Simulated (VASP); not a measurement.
PtSe2: single point with RPBE+D4

Crystal: PtSe2.

```
Pt Se
1.0
     3.77769    0.00000    0.00000
    -1.88885    3.27158    0.00000
     0.00000    0.00000    4.81963
Pt Se
1 2
Direct
  0.00000 0.00000 0.00000
  0.33333 0.66667 0.26691
  0.66667 0.33333 0.73309
```

| Item | Value |
| --- | --- |
| Program | VASP 6.6.1 |
| Task | single point |
| Functional | RPBE |
| Dispersion | D4 |
| Potentials or basis | VASP PAW PBE potentials, release 64 (Pt, Se) |
| Cutoff | 500 eV |
| k mesh | 8 × 8 × 6 |
| Occupations | gaussian, width 0.05 eV |
| Spin | no spin polarisation |
| Dipole correction | no |
| Further INCAR settings | ALGO = Normal; EDIFF = 1e-06; NBANDS = 18 |

| Property | Result |
| --- | --- |
| Pressure | -2.8 GPa |
| Largest force | 0.008 eV/Å |
| Band gap on the k mesh | zero (bands 11 and 12 overlap by 0.80 eV) |
| Dispersion energy per atom | -1.019 eV |

Forces in eV/Å, atoms in the order of the input:
```
Pt   0.000  0.000  0.000
Se   0.000  0.000  0.008
Se   0.000  0.000 -0.008
```

Levels at points of the mesh, in eV from the Fermi level:
```csv
k point,band 8,band 9,band 10,band 11,band 12,band 13,band 14,band 15
"(0.00, 0.00, 0.00)",-2.48,-1.01,-1.01,0.77,1.02,1.02,3.43,4.16
"(0.50, 0.00, 0.00)",-3.66,-3.30,-3.24,-2.90,0.49,2.47,5.06,6.18
"(0.00, 0.00, 0.50)",-2.88,-1.74,-1.74,-1.72,2.30,2.30,5.05,6.55
"(0.50, 0.00, 0.50)",-3.32,-3.06,-2.56,-1.10,0.57,1.46,4.93,5.00
```

Run time: 49 s on 1 thread of Intel Xeon 8481C, with other jobs on the host, peak memory 0.2 GiB.

Caveat: the dispersion term is far too large for a dense solid, which distorts pressure and volume; the PAW data sets were made with another functional, which shifts forces and pressure a little; spin-orbit coupling is left out, which moves the levels of the heavy elements.
